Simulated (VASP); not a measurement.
Fe:

```
Fe
1.0
    -1.38080    1.38080    1.38080
     1.38080   -1.38080    1.38080
     1.38080    1.38080   -1.38080
Fe
1
Direct
  0.00000 0.00000 0.00000
```

Base run:

```yaml
Program: VASP 6.6.1
Functional: PBE
Potentials_or_basis: VASP PAW PBE potentials, release 64 (Fe)
Cutoff: 600 eV
k_mesh: 16 × 16 × 16
Occupations: fermi-dirac, width 0.2 eV
Spin: no spin polarisation
```

Its results: band gap on the k mesh zero (band 4 reaches 7.75 eV, above the bottom of band 5 at 5.72 eV); pressure 2.1 GPa.

Question: The run is repeated on the same cell with these changes: occupations from fermi-dirac, width 0.2 eV to fermi-dirac, width 0.03 eV. What comes out?

Answer: Band gap on the k mesh zero (band 4 reaches 7.72 eV, above the bottom of band 5 at 5.69 eV); pressure -1.6 GPa.

Caveats: the run has no spin polarisation.

Time and hardware: of two timed runs behind this (PBE single point), the shorter took 17 s of wall time and the longer 20 s, on one MPI rank of Intel Xeon 8259CL. Launch command: `mpirun -np 1 vasp_std > vasp.out`. The hosts were shared with other jobs, which can slow a run.
